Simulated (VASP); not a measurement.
# Mg2BeS3 (Pmmm) in VASP: notebook

Runs on Mg2BeS3. Level: PBE. Tasks: single point, relaxation of cell and atoms.

Everything below comes from runs of VASP 6.6.1. Logs are shortened: lines on timing, memory, paths and dates and some standing lists are left out, and cuts for length are marked.

### Step 1. The cell of the first run

Symmetry: Pmmm, No. 47, orthorhombic system. The conventional cell has a = 3.718 Å, b = 4.514 Å, c = 7.264 Å, α = 90.00°, β = 90.00°, γ = 90.00°. Within 3.3 Å of Mg (site symmetry mm2) lie 6 S at 2.47 to 2.95 Å and 2 Be at 3.02 Å and 1 Mg at 3.25 Å. Within 2.9 Å of Be (site symmetry mmm) lie 4 S at 2.18 Å. S (site symmetry m2m) has 2 Be at 2.18 Å and 2 S at 2.24 to 2.28 Å and 4 Mg at 2.95 Å within 3.0 Å. Within 3.3 Å of S (site symmetry mmm) lie 4 Mg at 2.47 Å.

The cell was generated, and may not be a known phase.

### Step 2. Single point, PBE

Contents of INCAR:

```
SYSTEM = Mg2BeS3
ALGO = Normal ; EDIFF = 1E-6
ENCUT = 600 ; GGA = PE
GGA_COMPAT = .False. ; ISIF = 2
ISMEAR = 0 ; LASPH = .True.
LCHARG = .False. ; LREAL = .False.
LWAVE = .False. ; NBANDS = 21
NELM = 120 ; PREC = Accurate
SIGMA = 0.15
```

Contents of KPOINTS:

```
k-points
0
Gamma
  3 3 2
  0 0 0
```

Contents of POSCAR:

```
Mg2BeS3
1.0
    4.5138910955      0.0000000000      0.0000000000
    0.0000000000      3.7178696913      0.0000000000
    0.0000000000      0.0000000000      7.2635364418
Mg Be S
2 1 3
Direct
    0.5000000000      0.0000000000      0.7759387207
    0.5000000000      0.0000000000      0.2240612793
    0.0000000000      0.0000000000      0.5000000000
    0.2522825042      0.5000000000      0.5000000000
    0.7477174958      0.5000000000      0.5000000000
    0.5000000000      0.5000000000      0.0000000000
```

Potentials or basis: VASP PAW PBE potentials, release 64 (Mg, Be, S).

The run is started by

```sh
$ cat potpaw_PBE.64/Mg/POTCAR potpaw_PBE.64/Be/POTCAR potpaw_PBE.64/S/POTCAR > POTCAR
$ mpirun -np 1 vasp_std > vasp.out
```

OUTCAR:

```text
SYSTEM = Mg2BeS3
   EDIFF = 1E-6
   ENCUT = 600
   GGA = PE
   ISIF = 2
   ISMEAR = 0
   LASPH = .True.
   LREAL = .False.
   NELM = 120
   PREC = Accurate

 ion  position               nearest neighbor table
   1  0.500  0.000  0.776-   6 2.47   6 2.47   4 2.95   4 2.95   5 2.95   5 2.95   3 3.02   3 3.02
                             2 3.25
   2  0.500  0.000  0.224-   6 2.47   6 2.47   4 2.95   4 2.95   5 2.95   5 2.95   3 3.02   3 3.02
                             1 3.25
   3  0.000  0.000  0.500-   4 2.18   5 2.18   4 2.18   5 2.18   1 3.02   2 3.02   1 3.02   2 3.02

   4  0.252  0.500  0.500-   3 2.18   3 2.18   5 2.24   5 2.28   1 2.95   2 2.95   1 2.95   2 2.95

   5  0.748  0.500  0.500-   3 2.18   3 2.18   4 2.24   4 2.28   2 2.95   1 2.95   2 2.95   1 2.95

   6  0.500  0.500  0.000-   1 2.47   2 2.47   1 2.47   2 2.47

  LATTYP: Found a simple orthorhombic cell.
 ALAT       =     3.7178696913
 B/A-ratio  =     1.2141068597
 C/A-ratio  =     1.9536823625

  Lattice vectors:

 A1 = (   0.0000000000,  -3.7178696913,   0.0000000000)
 A2 = (   4.5138910955,   0.0000000000,   0.0000000000)
 A3 = (   0.0000000000,   0.0000000000,   7.2635364418)

Analysis of symmetry for initial positions (statically):
=====================================================================
 Subroutine PRICEL returns:
 Original cell was already a primitive cell.

 Routine SETGRP: Setting up the symmetry group for a
 simple orthorhombic supercell.

 Subroutine GETGRP returns: Found  8 space group operations
 (whereof  8 operations were pure point group operations)
 out of a pool of  8 trial point group operations.

The static configuration has the point symmetry D_2h.

Analysis of symmetry for dynamics (positions and initial velocities):
=====================================================================
 Subroutine PRICEL returns:
 Original cell was already a primitive cell.

 Routine SETGRP: Setting up the symmetry group for a
 simple orthorhombic supercell.

 Subroutine GETGRP returns: Found  8 space group operations
 (whereof  8 operations were pure point group operations)
 out of a pool of  8 trial point group operations.

The dynamic configuration has the point symmetry D_2h.

 Subroutine INISYM returns: Found  8 space group operations
 (whereof  8 operations are pure point group operations),
 and found     1 'primitive' translations

----------------------------------------------------------------------------------------

                                     Primitive cell

  volume of cell :     121.8971

  direct lattice vectors                    reciprocal lattice vectors
     4.513891096  0.000000000  0.000000000     0.221538353  0.000000000  0.000000000
     0.000000000  3.717869691  0.000000000     0.000000000  0.268971234  0.000000000
     0.000000000  0.000000000  7.263536442     0.000000000  0.000000000  0.137673984

  length of vectors
     4.513891096  3.717869691  7.263536442     0.221538353  0.268971234  0.137673984

  position of ions in fractional coordinates (direct lattice)
     0.500000000  0.000000000  0.775938721
     0.500000000  0.000000000  0.224061279
     0.000000000  0.000000000  0.500000000
     0.252282504  0.500000000  0.500000000
     0.747717496  0.500000000  0.500000000
     0.500000000  0.500000000  0.000000000

  ion indices of the primitive-cell ions
   primitive index   ion index
                 1           1
                 2           2
                 3           3
                 4           4
                 5           5
                 6           6

----------------------------------------------------------------------------------------

 KPOINTS: k-points

Automatic generation of k-mesh.
 Grid dimensions read from file:
 generate k-points for:    3    3    2

 Generating k-lattice:

  Cartesian coordinates                     Fractional coordinates (reciprocal lattice)
     0.073846118  0.000000000  0.000000000     0.333333333  0.000000000  0.000000000
     0.000000000  0.089657078  0.000000000     0.000000000  0.333333333  0.000000000
     0.000000000  0.000000000  0.068836992     0.000000000  0.000000000  0.500000000

  Length of vectors
     0.073846118  0.089657078  0.068836992

  Shift w.r.t. Gamma in fractional coordinates (k-lattice)
     0.000000000  0.000000000  0.000000000

 Subroutine IBZKPT returns following result:
 ===========================================

 Found      8 irreducible k-points:

 Following reciprocal coordinates:
            Coordinates               Weight
  0.000000  0.000000  0.000000      1.000000
  0.333333  0.000000  0.000000      2.000000
  0.000000  0.333333  0.000000      2.000000
  0.333333  0.333333  0.000000      4.000000
  0.000000  0.000000  0.500000      1.000000
  0.333333  0.000000  0.500000      2.000000
  0.000000  0.333333  0.500000      2.000000
  0.333333  0.333333  0.500000      4.000000
   k-points           NKPTS =      8   k-points in BZ     NKDIM =      8   number of bands    NBANDS=     21
   number of dos      NEDOS =    301   number of ions     NIONS =      6
   total plane-waves  NPLWV =  64800
   dimension x,y,z NGX =    36 NGY =   30 NGZ =   60
   dimension x,y,z NGXF=    72 NGYF=   60 NGZF=  120
   ions per type =               2   1   3
   NGX,Y,Z   is equivalent  to a cutoff of  13.26, 13.41, 13.73 a.u.
   NGXF,Y,Z  is equivalent  to a cutoff of  26.52, 26.83, 27.47 a.u.
 SYSTEM =  Mg2BeS3
   PREC   = accura    normal or accurate (medium, high low for compatibility)
   ISTART =      0    job   : 0-new  1-cont  2-samecut
   ICHARG =      2    charge: 1-file 2-atom 10-const
   ISPIN  =      1    spin polarized calculation?
   LNONCOLLINEAR =      F non collinear calculations
   LSORBIT =      F    spin-orbit coupling
   LASPH  =      T    aspherical Exc in radial PAW
   ENCUT  =  600.0 eV  44.10 Ry    6.64 a.u.   9.02  7.43 14.51*2*pi/ulx,y,z
   NELM   =    120;   NELMIN=  2; NELMDL= -5     # of ELM steps
   EDIFF  = 0.1E-05   stopping-criterion for ELM
   LREAL  =      F    real-space projection
   EDIFFG = 0.1E-04   stopping-criterion for IOM
   NSW    =      0    number of steps for IOM
   IBRION =     -1    ionic relax: 0-MD 1-quasi-New 2-CG
   NFREE  =      0    steps in history (QN), initial steepest desc. (CG)
   ISIF   =      2    stress and relaxation
   ISYM   =      2    0-nonsym 1-usesym 2-fastsym
   POTIM  = 0.5000    time-step for ionic-motion
   TEBEG  =    0.0;   TEEND  =   0.0 temperature during run
   PSTRESS=    0.0 pullay stress
   NELECT =      24.0000    total number of electrons
   NUPDOWN=      -1.0000    fix difference up-down
   EMIN   =  10.00;   EMAX   =-10.00  energy-range for DOS
   EFERMI =   0.00;   METHOD = LEGACY
   ISMEAR =     0;   SIGMA  =   0.15  broadening in eV -4-tet -1-fermi 0-gaus
   EFERMI_NEDOS =   21; number of points for ismear=-14 and -15
   IALGO  =     38    algorithm
   IMIX   =      4    mixing-type and parameters
     AMIX     =   0.40;   BMIX     =  1.00
     AMIX_MAG =   1.60;   BMIX_MAG =  1.00
  volume/ion in A,a.u.               =      20.32       137.10
  Fermi-wavevector in a.u.,A,eV,Ry     =   0.952388  1.799753 12.341080  0.907044
  Thomas-Fermi vector in A             =   2.080947
   LORBIT       =      0    0 simple, 1 ext, 2 COOP (PROOUT), +10 PAW based schemes
   GGA     = PE    functional components
   LHFCALC =     F    Hartree Fock is set to
   AEXX    =    0.0000 exact exchange contribution
   IVDW    =     0    specifies the selected vdW correction
   LEPSILON=     F    determine dielectric tensor
   LRPA    =     F    only Hartree local field effects (RPA)
 non-spin polarized calculation
 Gauss-broadening in eV      SIGMA  =   0.15
  energy-cutoff  :      600.00
  volume of cell :      121.90
 maximum number of plane-waves:      4085
   NGX = 19   NGY = 15   NGZ = 29

 number of electron      24.0000000 magnetization

 Free energy of the ion-electron system (eV)
  ---------------------------------------------------
  ext. energy  EPLUGINS =         0.00000000
  ---------------------------------------------------
  free energy    TOTEN  =       -20.79612451 eV

  energy without entropy =      -20.78963347  energy(sigma->0) =      -20.79287899

 E-fermi :   4.3476     XC(G=0):  -8.6621

 val. band max:        4.1451019272   @ k =   0.3333   0.3333   0.5000
 cond. band min:       4.5788920314   @ k =   0.3333   0.3333   0.5000
 fundamental gap:      0.4337901042
 Fermi energy:         4.3476190293

 k-point     1 :       0.0000    0.0000    0.0000
  band No.  band energies     occupation
      1     -13.2629      2.00000
      2      -8.8702      2.00000
      3      -7.6970      2.00000
      4      -5.4619      2.00000
      5      -3.0743      2.00000
      6      -2.4342      2.00000
[... 13 lines left out ...]
     20       8.8805      0.00000
     21       9.5549      0.00000

 k-point     2 :       0.3333    0.0000    0.0000
  band No.  band energies     occupation
      1     -12.5272      2.00000
      2     -10.3697      2.00000
      3      -8.8081      2.00000
      4      -2.4287      2.00000
      5      -1.8550      2.00000
      6      -1.5538      2.00000
[... 13 lines left out ...]
     20       9.4228      0.00000
     21       9.5568      0.00000

 k-point     3 :       0.0000    0.3333    0.0000
  band No.  band energies     occupation
      1     -13.0364      2.00000
      2      -8.5118      2.00000
      3      -7.3090      2.00000
      4      -5.3801      2.00000
      5      -4.3122      2.00000
      6      -2.3990      2.00000
[... 13 lines left out ...]
     20       9.3712      0.00000
     21       9.5774      0.00000
[... 73 lines left out ...]
 k-point     7 :       0.0000    0.3333    0.5000
  band No.  band energies     occupation
      1     -13.0342      2.00000
      2      -8.5334      2.00000
      3      -7.3085      2.00000
      4      -5.3902      2.00000
      5      -4.3007      2.00000
      6      -2.0356      2.00000
[... 13 lines left out ...]
     20       9.5526      0.00000
     21      10.0329      0.00000

 k-point     8 :       0.3333    0.3333    0.5000
  band No.  band energies     occupation
      1     -12.2939      2.00000
      2     -10.0996      2.00000
      3      -8.4913      2.00000
      4      -3.6585      2.00000
      5      -1.8753      2.00000
      6      -1.4022      2.00000
[... 13 lines left out ...]
     20       9.7195      0.00000
     21      10.0918      0.00000

------------------------ aborting loop because EDIFF is reached ----------------------------------------

  FORCE on cell =-STRESS in cart. coord.  units (eV):
  Direction    XX          YY          ZZ          XY          YZ          ZX
  --------------------------------------------------------------------------------------
  -------------------------------------------------------------------------------------
  Total       -0.2199904     -0.2886580     -0.0015275      0.0000000      0.0000000      0.0000000
  in kB       -2.8914845     -3.7940305     -0.0200768      0.0000000      0.0000000      0.0000000
  external PRESSURE =      -2.2351973 kB  Pullay stress =       0.0000000 kB

 VOLUME and BASIS-vectors are now :
 -----------------------------------------------------------------------------
  energy-cutoff  :      600.00
  volume of cell :      121.90
      direct lattice vectors                 reciprocal lattice vectors
     4.513891096  0.000000000  0.000000000     0.221538353  0.000000000  0.000000000
     0.000000000  3.717869691  0.000000000     0.000000000  0.268971234  0.000000000
     0.000000000  0.000000000  7.263536442     0.000000000  0.000000000  0.137673984

 POSITION                                       TOTAL-FORCE (eV/Angst)
 -----------------------------------------------------------------------------------
      2.25695      0.00000      5.63606         0.000000     -0.000000      0.024079
      2.25695      0.00000      1.62748         0.000000     -0.000000     -0.024079
      0.00000      0.00000      3.63177         0.000000     -0.000000      0.000000
      1.13878      1.85893      3.63177         0.002696      0.000000      0.000000
      3.37512      1.85893      3.63177        -0.002696     -0.000000     -0.000000
      2.25695      1.85893      0.00000         0.000000     -0.000000      0.000000
 -----------------------------------------------------------------------------------
    total drift:                               -0.000000      0.000000     -0.000000

  FREE ENERGIE OF THE ION-ELECTRON SYSTEM (eV)
  ---------------------------------------------------
  free  energy   TOTEN  =       -20.7961245114 eV

  energy  without entropy=      -20.7896334705  energy(sigma->0) =      -20.79287899
```

Run time: 24 s. Hardware: 1 thread of Intel Xeon 8481C, shared host; peak memory 0.25 GiB.

What came out:

| Item | Value |
| --- | --- |
| Free energy | -20.7961 eV |
| Pressure | -0.2 GPa |
| Largest force | 0.024 eV/Å |
| Band gap on the k mesh | 0.43 eV |

Forces in eV/Å, atoms in the order of the input:
```
Mg   0.000  0.000  0.024
Mg   0.000  0.000 -0.024
Be   0.000  0.000  0.000
S    0.003  0.000  0.000
S   -0.003  0.000  0.000
S    0.000  0.000  0.000
```

Levels at points of the mesh, in eV from the valence-band top:
| k point | band 8 | band 9 | band 10 | band 11 | band 12 | band 13 | band 14 | band 15 | band 16 | band 17 |
| --- | --- | --- | --- | --- | --- | --- | --- | --- | --- | --- |
| (0.00, 0.00, 0.00) | -2.66 | -2.36 | -2.19 | -1.86 | -1.76 | 1.44 | 1.71 | 3.01 | 3.07 | 3.20 |
| (0.00, 0.00, 0.50) | -2.78 | -2.67 | -1.86 | -1.64 | -1.16 | 0.91 | 2.31 | 2.96 | 3.04 | 3.56 |

Caveat: the k points lie up to 0.56 Å⁻¹ apart; semilocal functionals underestimate gaps, and a narrow one can read as zero.

(Part 1 of 2 ends here.)
